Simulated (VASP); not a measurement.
**La4O5: single point with PBE**

La4O5, a slab with vacuum:

```xyz
9
Lattice="3.9525 0.0000 0.0000 -1.9762 3.4229 0.0000 0.0000 0.0000 29.3593" Properties=species:S:1:pos:R:3 pbc="T T T"
O     0.0000    2.2820    6.2568
O     0.0000    0.0000    8.4010
O     1.9762    1.1410   10.5711
O     0.0000    2.2820   12.3705
O     0.0000    0.0000   14.5792
La    1.9762    1.1410    6.8674
La    0.0000    2.2820    9.9105
La    1.9762    1.1410   13.0333
La    0.0000    2.2820   15.9844
```

* Program: VASP 6.6.1
* Task: single point
* Functional: PBE
* Potentials or basis: VASP PAW PBE potentials, release 64 (O, La)
* Cutoff: 520 eV
* k mesh: 12 × 12 × 1
* Occupations: gaussian, width 0.05 eV
* Spin: no spin polarisation
* Dipole correction: yes
* Further INCAR settings: ALGO = Normal; EDIFF = 1e-06; NBANDS = 47; NELMDL = -8

* Largest force: 0.024 eV/Å
* Band gap on the k mesh: zero (bands 37 and 38 overlap by 0.29 eV)

Forces on the atoms (eV/Å):
```
O    0.000  0.000  0.009
O    0.000  0.000 -0.016
O    0.000  0.000 -0.024
O    0.000  0.000 -0.004
O    0.000  0.000 -0.014
La   0.000  0.000  0.000
La   0.000  0.000  0.024
La   0.000  0.000  0.018
La   0.000  0.000  0.006
```

Levels at points of the mesh, in eV from the Fermi level:
| k point | band 33 | band 34 | band 35 | band 36 | band 37 | band 38 | band 39 | band 40 | band 41 | band 42 |
| --- | --- | --- | --- | --- | --- | --- | --- | --- | --- | --- |
| (0.00, 0.00, 0.00) | -3.69 | -3.24 | -3.12 | -3.12 | -1.09 | 0.42 | 1.01 | 1.17 | 1.17 | 1.17 |
| (0.50, 0.00, 0.00) | -3.47 | -3.24 | -3.18 | -3.10 | -0.38 | 0.33 | 1.01 | 1.18 | 1.26 | 1.28 |

Wall time 36 min on 1 thread of Oxide Virtual Turin-like Processor, on a shared host, peak memory 0.6 GiB.

Caveat: spin-orbit coupling is left out, which moves the levels of the heavy elements.
